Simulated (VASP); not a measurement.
# CO2 (Pbcn) in VASP: further runs

The runs below take CO2 through single point, with PBE, r2SCAN.

Program: VASP 6.6.1. These are calculated values, not measurements. Logs are shortened: lines on timing, memory, paths and dates and some standing lists are left out, and cuts for length are marked.

## 1. The cell of the first run

The structure is orthorhombic, space group Pbcn (No. 60). The conventional cell has a = 4.344 Å, b = 6.111 Å, c = 4.285 Å, α = 90.00°, β = 90.00°, γ = 90.00°. Within 1.6 Å of C (site symmetry 2) lie 2 O at 1.16 Å. O (site symmetry 1) has 1 C at 1.16 Å within 1.6 Å.

## 2. Single point, PBE

Contents of INCAR:

```
PREC = Accurate
ENCUT = 520
EDIFF = 1E-6
ISMEAR = -1
SIGMA = 0.01
LREAL = False
LASPH = True
NELM = 60
ALGO = Normal
ISIF = 2
LWAVE = False
LCHARG = False
GGA = PE
NBANDS = 44
```

Contents of KPOINTS:

```
regular mesh
0
Gamma
  6 5 6
```

Contents of POSCAR:

```
CO2
1.0
    4.3441000000      0.0000000000      0.0000000000
    0.0000000000      6.1110000000      0.0000000000
    0.0000000000      0.0000000000      4.2850000000
C O
4 8
Direct
    0.0000000000      0.3639708499      0.2500000000
    0.5000000000      0.1360291501      0.7500000000
    0.0000000000      0.6360291501      0.7500000000
    0.5000000000      0.8639708499      0.2500000000
    0.2320187714      0.3691000712      0.3845602486
    0.2679812286      0.1308999288      0.8845602486
    0.7320187714      0.1308999288      0.6154397514
    0.7679812286      0.3691000712      0.1154397514
    0.7679812286      0.6308999288      0.6154397514
    0.7320187714      0.8691000712      0.1154397514
    0.2679812286      0.8691000712      0.3845602486
    0.2320187714      0.6308999288      0.8845602486
```

Potentials or basis: VASP PAW PBE potentials, release 64 (C, O).

On the command line:

```bash
$ cat potpaw_PBE.64/C/POTCAR potpaw_PBE.64/O/POTCAR > POTCAR
$ mpirun -np 1 vasp_std > vasp.out
```

OUTCAR:

```text
PREC = Accurate
   ENCUT = 520
   EDIFF = 1E-6
   ISMEAR = -1
   LREAL = False
   LASPH = True
   NELM = 60
   ISIF = 2
   GGA = PE

 ion  position               nearest neighbor table
   1  0.000  0.364  0.250-   5 1.16   8 1.16
   2  0.500  0.136  0.750-   6 1.16   7 1.16
   3  0.000  0.636  0.750-   9 1.16  12 1.16
   4  0.500  0.864  0.250-  10 1.16  11 1.16
   5  0.232  0.369  0.385-   1 1.16
   6  0.268  0.131  0.885-   2 1.16
   7  0.732  0.131  0.615-   2 1.16
   8  0.768  0.369  0.115-   1 1.16
   9  0.768  0.631  0.615-   3 1.16
  10  0.732  0.869  0.115-   4 1.16
  11  0.268  0.869  0.385-   4 1.16
  12  0.232  0.631  0.885-   3 1.16

  LATTYP: Found a simple orthorhombic cell.
 ALAT       =     4.2850000000
 B/A-ratio  =     1.0137922987
 C/A-ratio  =     1.4261376896

  Lattice vectors:

 A1 = (   0.0000000000,   0.0000000000,   4.2850000000)
 A2 = (   4.3441000000,   0.0000000000,   0.0000000000)
 A3 = (   0.0000000000,   6.1110000000,   0.0000000000)

Analysis of symmetry for initial positions (statically):
=====================================================================
 Subroutine PRICEL returns:
 Original cell was already a primitive cell.

 Routine SETGRP: Setting up the symmetry group for a
 simple orthorhombic supercell.

 Subroutine GETGRP returns: Found  8 space group operations
 (whereof  2 operations were pure point group operations)
 out of a pool of  8 trial point group operations.

The static configuration has the point symmetry S_2 .
 The point group associated with its full space group is D_2h.

Analysis of symmetry for dynamics (positions and initial velocities):
=====================================================================
 Subroutine PRICEL returns:
 Original cell was already a primitive cell.

 Routine SETGRP: Setting up the symmetry group for a
 simple orthorhombic supercell.

 Subroutine GETGRP returns: Found  8 space group operations
 (whereof  2 operations were pure point group operations)
 out of a pool of  8 trial point group operations.

The dynamic configuration has the point symmetry S_2 .
 The point group associated with its full space group is D_2h.

 Subroutine INISYM returns: Found  8 space group operations
 (whereof  2 operations are pure point group operations),
 and found     1 'primitive' translations

----------------------------------------------------------------------------------------

                                     Primitive cell

  volume of cell :     113.7530

  direct lattice vectors                    reciprocal lattice vectors
     4.344100000  0.000000000  0.000000000     0.230197279  0.000000000  0.000000000
     0.000000000  6.111000000  0.000000000     0.000000000  0.163639339  0.000000000
     0.000000000  0.000000000  4.285000000     0.000000000  0.000000000  0.233372229

  length of vectors
     4.344100000  6.111000000  4.285000000     0.230197279  0.163639339  0.233372229

  position of ions in fractional coordinates (direct lattice)
     0.000000000  0.363970850  0.250000000
     0.500000000  0.136029150  0.750000000
     0.000000000  0.636029150  0.750000000
     0.500000000  0.863970850  0.250000000
     0.232018771  0.369100071  0.384560249
     0.267981229  0.130899929  0.884560249
     0.732018771  0.130899929  0.615439751
     0.767981229  0.369100071  0.115439751
     0.767981229  0.630899929  0.615439751
     0.732018771  0.869100071  0.115439751
     0.267981229  0.869100071  0.384560249
     0.232018771  0.630899929  0.884560249

  ion indices of the primitive-cell ions
   primitive index   ion index
                 1           1
                 2           2
                 3           3
                 4           4
                 5           5
                 6           6
                 7           7
                 8           8
                 9           9
                10          10
                11          11
                12          12

----------------------------------------------------------------------------------------

 KPOINTS: regular mesh

Automatic generation of k-mesh.
 Grid dimensions read from file:
 generate k-points for:    6    5    6

 Generating k-lattice:

  Cartesian coordinates                     Fractional coordinates (reciprocal lattice)
     0.038366213  0.000000000  0.000000000     0.166666667  0.000000000  0.000000000
     0.000000000  0.032727868  0.000000000     0.000000000  0.200000000  0.000000000
     0.000000000  0.000000000  0.038895371     0.000000000  0.000000000  0.166666667

  Length of vectors
     0.038366213  0.032727868  0.038895371

  Shift w.r.t. Gamma in fractional coordinates (k-lattice)
     0.000000000  0.000000000  0.000000000

 Subroutine IBZKPT returns following result:
 ===========================================

 Found     48 irreducible k-points:

 Following reciprocal coordinates:
            Coordinates               Weight
  0.000000  0.000000  0.000000      1.000000
  0.166667  0.000000  0.000000      2.000000
  0.333333  0.000000  0.000000      2.000000
  0.500000  0.000000  0.000000      1.000000
  0.000000  0.200000  0.000000      2.000000
  0.166667  0.200000  0.000000      4.000000
[... 16 lines left out ...]
  0.333333  0.400000  0.166667      8.000000
  0.500000  0.400000  0.166667      4.000000
 [... further k-points ...]
   k-points           NKPTS =     48   k-points in BZ     NKDIM =     48   number of bands    NBANDS=     44
   number of dos      NEDOS =    301   number of ions     NIONS =     12
   total plane-waves  NPLWV =  49152
   dimension x,y,z NGX =    32 NGY =   48 NGZ =   32
   dimension x,y,z NGXF=    64 NGYF=   96 NGZF=   64
   ions per type =               4   8
   NGX,Y,Z   is equivalent  to a cutoff of  12.25, 13.06, 12.42 a.u.
   NGXF,Y,Z  is equivalent  to a cutoff of  24.49, 26.12, 24.83 a.u.
 SYSTEM =  unknown system
   PREC   = accura    normal or accurate (medium, high low for compatibility)
   ISTART =      0    job   : 0-new  1-cont  2-samecut
   ICHARG =      2    charge: 1-file 2-atom 10-const
   ISPIN  =      1    spin polarized calculation?
   LNONCOLLINEAR =      F non collinear calculations
   LSORBIT =      F    spin-orbit coupling
   LASPH  =      T    aspherical Exc in radial PAW
   ENCUT  =  520.0 eV  38.22 Ry    6.18 a.u.   8.08 11.36  7.97*2*pi/ulx,y,z
   NELM   =     60;   NELMIN=  2; NELMDL= -5     # of ELM steps
   EDIFF  = 0.1E-05   stopping-criterion for ELM
   LREAL  =      F    real-space projection
   EDIFFG = 0.1E-04   stopping-criterion for IOM
   NSW    =      0    number of steps for IOM
   IBRION =     -1    ionic relax: 0-MD 1-quasi-New 2-CG
   NFREE  =      0    steps in history (QN), initial steepest desc. (CG)
   ISIF   =      2    stress and relaxation
   ISYM   =      2    0-nonsym 1-usesym 2-fastsym
   POTIM  = 0.5000    time-step for ionic-motion
   TEBEG  =    0.0;   TEEND  =   0.0 temperature during run
   PSTRESS=    0.0 pullay stress
   NELECT =      64.0000    total number of electrons
   NUPDOWN=      -1.0000    fix difference up-down
   EMIN   =  10.00;   EMAX   =-10.00  energy-range for DOS
   EFERMI =   0.00;   METHOD = LEGACY
   ISMEAR =    -1;   SIGMA  =   0.01  broadening in eV -4-tet -1-fermi 0-gaus
   EFERMI_NEDOS =   21; number of points for ismear=-14 and -15
   IALGO  =     38    algorithm
   IMIX   =      4    mixing-type and parameters
     AMIX     =   0.40;   BMIX     =  1.00
     AMIX_MAG =   1.60;   BMIX_MAG =  1.00
  volume/ion in A,a.u.               =       9.48        63.97
  Fermi-wavevector in a.u.,A,eV,Ry     =   1.351493  2.553952 24.851500  1.826534
  Thomas-Fermi vector in A             =   2.478910
   LORBIT       =      0    0 simple, 1 ext, 2 COOP (PROOUT), +10 PAW based schemes
   GGA     = PE    functional components
   LHFCALC =     F    Hartree Fock is set to
   AEXX    =    0.0000 exact exchange contribution
   IVDW    =     0    specifies the selected vdW correction
   LEPSILON=     F    determine dielectric tensor
   LRPA    =     F    only Hartree local field effects (RPA)
 non-spin polarized calculation
  energy-cutoff  :      520.00
  volume of cell :      113.75
 maximum number of plane-waves:      3096
   NGX = 17   NGY = 23   NGZ = 15

 number of electron      63.9999988 magnetization

 Free energy of the ion-electron system (eV)
  ---------------------------------------------------
  ext. energy  EPLUGINS =         0.00000000
  ---------------------------------------------------
  free energy    TOTEN  =       -88.67332861 eV

  energy without entropy =      -88.67332861  energy(sigma->0) =      -88.67332861

 E-fermi :   0.0067     XC(G=0): -10.1175

 val. band max:       -0.2547708989   @ k =   0.3333   0.0000   0.0000
 cond. band min:       6.6973690367   @ k =   0.0000   0.2000   0.0000
 fundamental gap:      6.9521399356
 Fermi energy:         0.0066650613

 k-point     1 :       0.0000    0.0000    0.0000
  band No.  band energies     occupation
      1     -22.1421      2.00000
      2     -21.3987      2.00000
      3     -21.3025      2.00000
      4     -20.7437      2.00000
      5     -20.4596      2.00000
      6     -20.2820      2.00000
[... 36 lines left out ...]
     43      11.2741      0.00000
     44      12.3067      0.00000

 k-point     2 :       0.1667    0.0000    0.0000
  band No.  band energies     occupation
      1     -22.0872      2.00000
      2     -21.4324      2.00000
      3     -21.2622      2.00000
      4     -20.7711      2.00000
      5     -20.4654      2.00000
      6     -20.2878      2.00000
[... 36 lines left out ...]
     43      11.2436      0.00000
     44      12.4190      0.00000

 k-point     3 :       0.3333    0.0000    0.0000
  band No.  band energies     occupation
      1     -21.9369      2.00000
      2     -21.5466      2.00000
      3     -21.1517      2.00000
      4     -20.8605      2.00000
      5     -20.4518      2.00000
      6     -20.2868      2.00000
[... 36 lines left out ...]
     43      11.2501      0.00000
     44      12.4238      0.00000

 k-point     4 :       0.5000    0.0000    0.0000
  band No.  band energies     occupation
      1     -21.7345      2.00000
      2     -21.7345      2.00000
      3     -21.0022      2.00000
      4     -21.0022      2.00000
      5     -20.3847      2.00000
      6     -20.3847      2.00000
[... 882 lines left out ...]
     43      12.0720      0.00000
     44      12.4166      0.00000

 k-point    23 :       0.3333    0.4000    0.1667
  band No.  band energies     occupation
      1     -21.7665      2.00000
      2     -21.6593      2.00000
      3     -21.0728      2.00000
      4     -21.0064      2.00000
      5     -20.4077      2.00000
      6     -20.3658      2.00000
[... 36 lines left out ...]
     43      11.7749      0.00000
     44      12.1523      0.00000

 k-point    24 :       0.5000    0.4000    0.1667
  band No.  band energies     occupation
      1     -21.6632      2.00000
      2     -21.6632      2.00000
      3     -21.0717      2.00000
      4     -21.0717      2.00000
      5     -20.3844      2.00000
      6     -20.3844      2.00000
[... 36 lines left out ...]
     43      11.6987      0.00000
     44      11.6987      0.00000

 [... further k-points ...]

------------------------ aborting loop because EDIFF is reached ----------------------------------------

  FORCE on cell =-STRESS in cart. coord.  units (eV):
  Direction    XX          YY          ZZ          XY          YZ          ZX
  --------------------------------------------------------------------------------------
  -------------------------------------------------------------------------------------
  Total       15.5595499     12.5083665     20.3167737      0.0000000      0.0000000     -0.0000000
  in kB      219.1516211    176.1766127    286.1557004      0.0000000      0.0000000     -0.0000000
  external PRESSURE =     227.1613114 kB  Pullay stress =       0.0000000 kB

 VOLUME and BASIS-vectors are now :
 -----------------------------------------------------------------------------
  energy-cutoff  :      520.00
  volume of cell :      113.75
      direct lattice vectors                 reciprocal lattice vectors
     4.344100000  0.000000000  0.000000000     0.230197279  0.000000000  0.000000000
     0.000000000  6.111000000  0.000000000     0.000000000  0.163639339  0.000000000
     0.000000000  0.000000000  4.285000000     0.000000000  0.000000000  0.233372229

 POSITION                                       TOTAL-FORCE (eV/Angst)
 -----------------------------------------------------------------------------------
      0.00000      2.22423      1.07125        -0.000000     -0.042863     -0.000000
      2.17205      0.83127      3.21375        -0.000000      0.042863      0.000000
      0.00000      3.88677      3.21375         0.000000      0.042863      0.000000
      2.17205      5.27973      1.07125         0.000000     -0.042863     -0.000000
      1.00791      2.25557      1.64784         0.591343      0.001322      0.346836
      1.16414      0.79993      3.79034        -0.591343     -0.001322      0.346836
      3.17996      0.79993      2.63716         0.591343     -0.001322     -0.346836
      3.33619      2.25557      0.49466        -0.591343      0.001322     -0.346836
      3.33619      3.85543      2.63716        -0.591343     -0.001322     -0.346836
      3.17996      5.31107      0.49466         0.591343      0.001322     -0.346836
      1.16414      5.31107      1.64784        -0.591343      0.001322      0.346836
      1.00791      3.85543      3.79034         0.591343     -0.001322      0.346836
 -----------------------------------------------------------------------------------
    total drift:                                0.000000      0.000000     -0.000000

  FREE ENERGIE OF THE ION-ELECTRON SYSTEM (eV)
  ---------------------------------------------------
  free  energy   TOTEN  =       -88.6733286113 eV

  energy  without entropy=      -88.6733286113  energy(sigma->0) =      -88.67332861
```

Run time: 6 min. Hardware: 1 thread of Intel Xeon 8259CL, shared host; peak memory 0.31 GiB.

Results:

* Free energy: -88.6733 eV
* Pressure: 22.7 GPa
* Largest force: 0.686 eV/Å
* Band gap on the k mesh: 6.95 eV (least direct gap 7.08 eV)

Forces in eV/Å, atoms in the order of the input:
```
C    0.000 -0.043  0.000
C    0.000  0.043  0.000
C    0.000  0.043  0.000
C    0.000 -0.043  0.000
O    0.591  0.001  0.347
O   -0.591 -0.001  0.347
O    0.591 -0.001 -0.347
O   -0.591  0.001 -0.347
O   -0.591 -0.001 -0.347
O    0.591  0.001 -0.347
O   -0.591  0.001  0.347
O    0.591 -0.001  0.347
```

Caveat: the stress differs along the axes, from 18 to 29 GPa; this functional lacks dispersion, which holds the molecules together, so the pressure and a relaxed volume are unreliable.

## 3. Single point, r2SCAN

Contents of POSCAR:

```
CO2
1.0
    4.3441000000      0.0000000000      0.0000000000
    0.0000000000      6.1110000000      0.0000000000
    0.0000000000      0.0000000000      4.2850000000
C O
4 8
Direct
    0.0000000000      0.3634531489      0.2500000000
    0.5000000000      0.1365468511      0.7500000000
    0.0000000000      0.6365468511      0.7500000000
    0.5000000000      0.8634531489      0.2500000000
    0.2302873030      0.3685289161      0.3839053059
    0.2697126970      0.1314710839      0.8839053059
    0.7302873030      0.1314710839      0.6160946941
    0.7697126970      0.3685289161      0.1160946941
    0.7697126970      0.6314710839      0.6160946941
    0.7302873030      0.8685289161      0.1160946941
    0.2697126970      0.8685289161      0.3839053059
    0.2302873030      0.6314710839      0.8839053059
```

Contents of INCAR.step1:

```
PREC = Accurate
ENCUT = 520
ISMEAR = -1
SIGMA = 0.01
LREAL = F
LASPH = T
NELM = 100
NBANDS = 44
GGA = PE
ALGO = Normal
EDIFF = 1E-4
LWAVE = T
LCHARG = F
```

Contents of INCAR.step2:

```
PREC = Accurate
ENCUT = 520
EDIFF = 1E-6
ISMEAR = -1
SIGMA = 0.01
LREAL = F
LASPH = T
NELM = 100
ALGO = Normal
ISIF = 2
LWAVE = F
LCHARG = F
METAGGA = R2SCAN
LMIXTAU = T
NBANDS = 44
ISTART = 1
```

KPOINTS is that of step 2.

Potentials or basis: VASP PAW PBE potentials, release 64 (C, O).

On the command line:

```bash
$ cat potpaw_PBE.64/C/POTCAR potpaw_PBE.64/O/POTCAR > POTCAR
$ cp INCAR.step1 INCAR
$ mpirun -np 1 vasp_std > vasp.out
$ cp INCAR.step2 INCAR
$ mpirun -np 1 vasp_std > vasp.out
```

Wall time 18 min (1 thread of Intel Xeon 8259CL, shared host); peak memory 0.33 GiB.

It converged, with:

| Property | Result |
| --- | --- |
| Free energy | -100.4000 eV |
| Pressure | 20.6 GPa |
| Largest force | 0.835 eV/Å |
| Band gap on the k mesh | 7.73 eV (least direct gap 7.85 eV) |

Forces in eV/Å, atoms in the order of the input:
```
C    0.000 -0.052  0.000
C    0.000  0.052  0.000
C    0.000  0.052  0.000
C    0.000 -0.052  0.000
O    0.719  0.008  0.425
O   -0.719 -0.008  0.425
O    0.719 -0.008 -0.425
O   -0.719  0.008 -0.425
O   -0.719 -0.008 -0.425
O    0.719  0.008 -0.425
O   -0.719  0.008  0.425
O    0.719 -0.008  0.425
```

Stress tensor (GPa, compression positive):
```
20.42  0.00  0.00
 0.00 14.55  0.00
 0.00  0.00 26.81
```

Levels at points of the mesh, in eV from the valence-band top:
```csv
k point,band 28,band 29,band 30,band 31,band 32,band 33,band 34,band 35,band 36,band 37
"(0.00, 0.00, 0.00)",-1.01,-0.68,-0.61,-0.15,-0.10,7.84,8.14,8.61,8.64,8.71
"(0.50, 0.00, 0.00)",-0.60,-0.58,-0.58,-0.11,-0.11,8.26,8.26,8.44,8.44,8.83
"(0.00, 0.00, 0.50)",-1.17,-0.41,-0.41,-0.26,-0.26,8.10,8.10,8.16,8.16,9.66
"(0.50, 0.00, 0.50)",-0.88,-0.25,-0.25,-0.25,-0.25,8.35,8.35,8.35,8.35,8.91
```

Caveat: the stress differs along the axes, from 15 to 27 GPa; the PAW data sets were made with another functional, which shifts forces and pressure a little.
